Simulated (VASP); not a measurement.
# Yb (Im-3m) in VASP: single point with HSE06

Aim: the single point of Yb with HSE06.

Program: VASP 6.6.1. These are calculated values, not measurements. Logs are shortened: lines on timing, memory, paths and dates and some standing lists are left out, and cuts for length are marked.

## (1) The cell of the first run

It takes space group Im-3m (No. 229, cubic). The conventional cell has a = 4.395 Å, b = 4.395 Å, c = 4.395 Å, α = 90.00°, β = 90.00°, γ = 90.00°. Within 5.0 Å of Yb (site symmetry m-3m) lie 14 Yb at 3.81 to 4.39 Å.

This isn't the form of Yb at room conditions, which is fcc.

## (2) Single point, HSE06

The input, POSCAR:

```
Yb
1.0
   -2.1974492544      2.1974492544      2.1974492544
    2.1974492544     -2.1974492544      2.1974492544
    2.1974492544      2.1974492544     -2.1974492544
Yb
1
Direct
    0.0000000000      0.0000000000      0.0000000000
```

The input, INCAR.step1:

```
PREC = Accurate ; ENCUT = 520
EDIFF = 1E-5 ; ISMEAR = 0
SIGMA = 0.05 ; LREAL = False
LASPH = True ; NELM = 100
ALGO = Normal ; ISIF = 2
LWAVE = True ; LCHARG = False
NBANDS = 18 ; GGA = PE
KPAR = 4
```

The input, INCAR.step2:

```
PREC = Accurate ; ENCUT = 520
EDIFF = 1E-6 ; ISMEAR = 0
SIGMA = 0.05 ; LREAL = False
LASPH = True ; NELM = 100
ALGO = Normal ; ISIF = 2
LWAVE = False ; LCHARG = False
GGA = PE ; LHFCALC = True
HFSCREEN = 0.2079 ; PRECFOCK = Normal
NBANDS = 18 ; ISTART = 1
KPAR = 4
```

The input, KPOINTS:

```
Automatic mesh
0
Gamma
  8 8 8
```

Potentials or basis: VASP PAW PBE potentials, release 64 (Yb).

Launch:

```console
$ cat potpaw_PBE.64/Yb/POTCAR > POTCAR
$ cp INCAR.step1 INCAR
$ mpirun -np 4 vasp_std > vasp.out
$ cp INCAR.step2 INCAR
$ mpirun -np 4 vasp_std > vasp.out
```

OUTCAR:

```text
PREC = Accurate
   ENCUT = 520
   EDIFF = 1E-6
   ISMEAR = 0
   LREAL = False
   LASPH = True
   NELM = 100
   ISIF = 2
   GGA = PE
   LHFCALC = True
   HFSCREEN = 0.2079
   PRECFOCK = Normal
   ISTART = 1

 ion  position               nearest neighbor table
   1  0.000  0.000  0.000-

  LATTYP: Found a body centered cubic cell.
 ALAT       =     4.3948985088

  Lattice vectors:

 A1 = (  -2.1974492544,   2.1974492544,   2.1974492544)
 A2 = (   2.1974492544,  -2.1974492544,   2.1974492544)
 A3 = (   2.1974492544,   2.1974492544,  -2.1974492544)

Analysis of symmetry for initial positions (statically):
=====================================================================
 Subroutine PRICEL returns:
 Original cell was already a primitive cell.

 Routine SETGRP: Setting up the symmetry group for a
 body centered cubic supercell.

 Subroutine GETGRP returns: Found 48 space group operations
 (whereof 48 operations were pure point group operations)
 out of a pool of 48 trial point group operations.

The static configuration has the point symmetry O_h .

Analysis of symmetry for dynamics (positions and initial velocities):
=====================================================================
 Subroutine PRICEL returns:
 Original cell was already a primitive cell.

 Routine SETGRP: Setting up the symmetry group for a
 body centered cubic supercell.

 Subroutine GETGRP returns: Found 48 space group operations
 (whereof 48 operations were pure point group operations)
 out of a pool of 48 trial point group operations.

The dynamic configuration has the point symmetry O_h .

 Subroutine INISYM returns: Found 48 space group operations
 (whereof 48 operations are pure point group operations),
 and found     1 'primitive' translations

----------------------------------------------------------------------------------------

                                     Primitive cell

  volume of cell :      42.4440

  direct lattice vectors                    reciprocal lattice vectors
    -2.197449254  2.197449254  2.197449254     0.000000000  0.227536540  0.227536540
     2.197449254 -2.197449254  2.197449254     0.227536540  0.000000000  0.227536540
     2.197449254  2.197449254 -2.197449254     0.227536540  0.227536540  0.000000000

  length of vectors
     3.806093756  3.806093756  3.806093756     0.321785261  0.321785261  0.321785261

  position of ions in fractional coordinates (direct lattice)
     0.000000000  0.000000000  0.000000000

  ion indices of the primitive-cell ions
   primitive index   ion index
                 1           1

----------------------------------------------------------------------------------------

 KPOINTS: Automatic mesh

Automatic generation of k-mesh.
 Grid dimensions read from file:
 generate k-points for:    8    8    8

 Generating k-lattice:

  Cartesian coordinates                     Fractional coordinates (reciprocal lattice)
     0.000000000  0.028442067  0.028442067     0.125000000  0.000000000  0.000000000
     0.028442067  0.000000000  0.028442067     0.000000000  0.125000000  0.000000000
     0.028442067  0.028442067  0.000000000     0.000000000  0.000000000  0.125000000

  Length of vectors
     0.040223158  0.040223158  0.040223158

  Shift w.r.t. Gamma in fractional coordinates (k-lattice)
     0.000000000  0.000000000  0.000000000

 Subroutine IBZKPT returns following result:
 ===========================================

 Found     29 irreducible k-points:

 Following reciprocal coordinates:
            Coordinates               Weight
  0.000000  0.000000  0.000000      1.000000
  0.125000  0.000000  0.000000     12.000000
  0.250000  0.000000  0.000000     12.000000
  0.375000  0.000000  0.000000     12.000000
  0.500000  0.000000  0.000000      6.000000
  0.125000  0.125000  0.000000     24.000000
[... 16 lines left out ...]
 -0.250000  0.250000  0.250000      6.000000
 -0.375000  0.375000  0.250000     24.000000
 [... further k-points ...]
   k-points           NKPTS =     29   k-points in BZ     NKDIM =    512   number of bands    NBANDS=     18
   number of dos      NEDOS =    301   number of ions     NIONS =      1
   total plane-waves  NPLWV =  21952
   dimension x,y,z NGX =    28 NGY =   28 NGZ =   28
   dimension x,y,z NGXF=    56 NGYF=   56 NGZF=   56
   ions per type =               1
   NGX,Y,Z   is equivalent  to a cutoff of  12.23, 12.23, 12.23 a.u.
   NGXF,Y,Z  is equivalent  to a cutoff of  24.46, 24.46, 24.46 a.u.
 SYSTEM =  unknown system
   PREC   = accura    normal or accurate (medium, high low for compatibility)
   ISTART =      1    job   : 0-new  1-cont  2-samecut
   ICHARG =      0    charge: 1-file 2-atom 10-const
   ISPIN  =      1    spin polarized calculation?
   LNONCOLLINEAR =      F non collinear calculations
   LSORBIT =      F    spin-orbit coupling
   LASPH  =      T    aspherical Exc in radial PAW
   ENCUT  =  520.0 eV  38.22 Ry    6.18 a.u.   7.08  7.08  7.08*2*pi/ulx,y,z
   NELM   =    100;   NELMIN=  2; NELMDL=  0     # of ELM steps
   EDIFF  = 0.1E-05   stopping-criterion for ELM
   LREAL  =      F    real-space projection
   EDIFFG = 0.1E-04   stopping-criterion for IOM
   NSW    =      0    number of steps for IOM
   IBRION =     -1    ionic relax: 0-MD 1-quasi-New 2-CG
   NFREE  =      0    steps in history (QN), initial steepest desc. (CG)
   ISIF   =      2    stress and relaxation
   ISYM   =      3    0-nonsym 1-usesym 2-fastsym
   POTIM  = 0.5000    time-step for ionic-motion
   TEBEG  =    0.0;   TEEND  =   0.0 temperature during run
   PSTRESS=    0.0 pullay stress
   NELECT =      24.0000    total number of electrons
   NUPDOWN=      -1.0000    fix difference up-down
   EMIN   =  10.00;   EMAX   =-10.00  energy-range for DOS
   EFERMI =   0.00;   METHOD = LEGACY
   ISMEAR =     0;   SIGMA  =   0.05  broadening in eV -4-tet -1-fermi 0-gaus
   EFERMI_NEDOS =   21; number of points for ismear=-14 and -15
   IALGO  =     38    algorithm
   IMIX   =      1    mixing-type and parameters
     AMIX     =   0.40;   BMIX     =  1.00
     AMIX_MAG =   1.60;   BMIX_MAG =  1.00
  volume/ion in A,a.u.               =      42.44       286.43
  Fermi-wavevector in a.u.,A,eV,Ry     =   1.353754  2.558224 24.934713  1.832650
  Thomas-Fermi vector in A             =   2.480983
   LORBIT       =      0    0 simple, 1 ext, 2 COOP (PROOUT), +10 PAW based schemes
   GGA     = PE    functional components
   LHFCALC =     T    Hartree Fock is set to
   PRECFOCK=normal    Normal, Fast or Accurate (Low or Medium for compatibility)
   ENCUT4O =  -1.0   cutoff for four orbital integrals eV
   NKREDX  =     1    reduce k-point grid by
   NKREDY  =     1    reduce k-point grid by
   NKREDZ  =     1    reduce k-point grid by
   AEXX    =    0.2500 exact exchange contribution
   HFSCREEN=    0.2079 screening length (either q_TF or 0.3 A-1)
   HFSCREENC=   0.2079 screening length for correlation (either q_TF or 0.3 A-1)
   ENCUTFOCK=  -1.0 apply spherical cutoff to Coloumb kernel
   IVDW    =     0    specifies the selected vdW correction
   LEPSILON=     F    determine dielectric tensor
   LRPA    =     F    only Hartree local field effects (RPA)
 non-spin polarized calculation
 Gauss-broadening in eV      SIGMA  =   0.05
  energy-cutoff  :      520.00
  volume of cell :       42.44
 maximum number of plane-waves:      1165
  NGX = 24; NGY = 24; NGZ = 24

 number of electron      23.9999986 magnetization

 Free energy of the ion-electron system (eV)
  ---------------------------------------------------
  ext. energy  EPLUGINS =         0.00000000
  ---------------------------------------------------
  free energy    TOTEN  =        -4.75150605 eV

  energy without entropy =       -4.75054453  energy(sigma->0) =       -4.75102529

 E-fermi :   1.2195     XC(G=0):  -7.2155

 val. band max:        1.2035241678   @ k =   0.5000   0.5000   0.2500
 cond. band min:       1.2677407216   @ k =   0.5000   0.5000   0.3750
 fundamental gap:      0.0642165538
 Fermi energy:         1.2194987094

 k-point     1 :       0.0000    0.0000    0.0000
  band No.  band energies     occupation
      1     -52.9042      2.00000
      2     -24.0112      2.00000
      3     -24.0112      2.00000
      4     -24.0112      2.00000
      5      -4.3813      2.00000
      6      -0.5230      2.00000
[... 10 lines left out ...]
     17       6.4719      0.00000
     18      11.5828      0.00000

 k-point     2 :       0.1250    0.0000    0.0000
  band No.  band energies     occupation
      1     -52.9026      2.00000
      2     -24.0474      2.00000
      3     -24.0225      2.00000
      4     -24.0113      2.00000
      5      -4.0052      2.00000
      6      -0.5192      2.00000
[... 10 lines left out ...]
     17       6.4584      0.00000
     18      11.9137      0.00000

 k-point     3 :       0.2500    0.0000    0.0000
  band No.  band energies     occupation
      1     -52.8990      2.00000
      2     -24.1327      2.00000
      3     -24.0497      2.00000
      4     -24.0117      2.00000
      5      -2.9478      2.00000
      6      -0.5162      2.00000
[... 10 lines left out ...]
     17       6.5462      0.00000
     18      11.3185      0.00000

 k-point     4 :       0.3750    0.0000    0.0000
  band No.  band energies     occupation
      1     -52.8954      2.00000
      2     -24.2149      2.00000
      3     -24.0768      2.00000
      4     -24.0122      2.00000
      5      -1.4601      2.00000
      6      -0.5228      2.00000
[... 375 lines left out ...]
      4     -24.1270      2.00000
      5      -0.5210      2.00000
      6      -0.4866      2.00000
[... 10 lines left out ...]
     17       7.3311      0.00000
     18      10.2999      0.00000

 k-point    23 :      -0.2500    0.2500    0.2500
  band No.  band energies     occupation
      1     -52.8944      2.00000
      2     -24.1377      2.00000
      3     -24.0913      2.00000
      4     -24.0913      2.00000
      5      -1.6562      2.00000
      6      -0.5071      2.00000
[... 10 lines left out ...]
     17       6.5292      0.00000
     18      10.1285      0.00000

 k-point    24 :      -0.3750    0.3750    0.2500
  band No.  band energies     occupation
      1     -52.8912      2.00000
      2     -24.1875      2.00000
      3     -24.1205      2.00000
      4     -24.0986      2.00000
      5      -0.5561      2.00000
      6      -0.5152      2.00000
[... 10 lines left out ...]
     17       7.3419      0.00000
     18       9.9002      0.00000

 [... further k-points ...]
[... 5 lines left out ...]
  --------------------------------------------------------------------------------------
  -------------------------------------------------------------------------------------
  Total       -0.2763595     -0.2763595     -0.2763595     -0.0000000      0.0000000     -0.0000000
  in kB      -10.4320217    -10.4320217    -10.4320217     -0.0000000      0.0000000     -0.0000000
  external PRESSURE =     -10.4320217 kB  Pullay stress =       0.0000000 kB

 VOLUME and BASIS-vectors are now :
 -----------------------------------------------------------------------------
  energy-cutoff  :      520.00
  volume of cell :       42.44
      direct lattice vectors                 reciprocal lattice vectors
    -2.197449254  2.197449254  2.197449254     0.000000000  0.227536540  0.227536540
     2.197449254 -2.197449254  2.197449254     0.227536540  0.000000000  0.227536540
     2.197449254  2.197449254 -2.197449254     0.227536540  0.227536540  0.000000000

 POSITION                                       TOTAL-FORCE (eV/Angst)
 -----------------------------------------------------------------------------------
      0.00000      0.00000      0.00000         0.000000      0.000000      0.000000
 -----------------------------------------------------------------------------------
    total drift:                               -0.000000      0.000003      0.000005

  FREE ENERGIE OF THE ION-ELECTRON SYSTEM (eV)
  ---------------------------------------------------
  free  energy   TOTEN  =        -4.7515060475 eV

  energy  without entropy=       -4.7505445306  energy(sigma->0) =       -4.75102529
```

Run time: 47 min. Hardware: 4 MPI ranks of Intel Xeon 6975P-C (Granite Rapids), shared host; peak memory 0.3 GiB.

Results:

- Free energy: -4.7515 eV
- Pressure: -1.0 GPa
- Band gap on the k mesh: zero (bands 12 and 13 overlap by 0.59 eV)

Caveat: the PAW data sets were made with another functional, which shifts forces and pressure a little; spin-orbit coupling is left out, which moves the levels of the heavy elements. Spin polarisation is off, so any magnetic state and its effect on volume and gap are missing.

The gap in the log of VASP goes by the Fermi energy; the results here count the filled bands.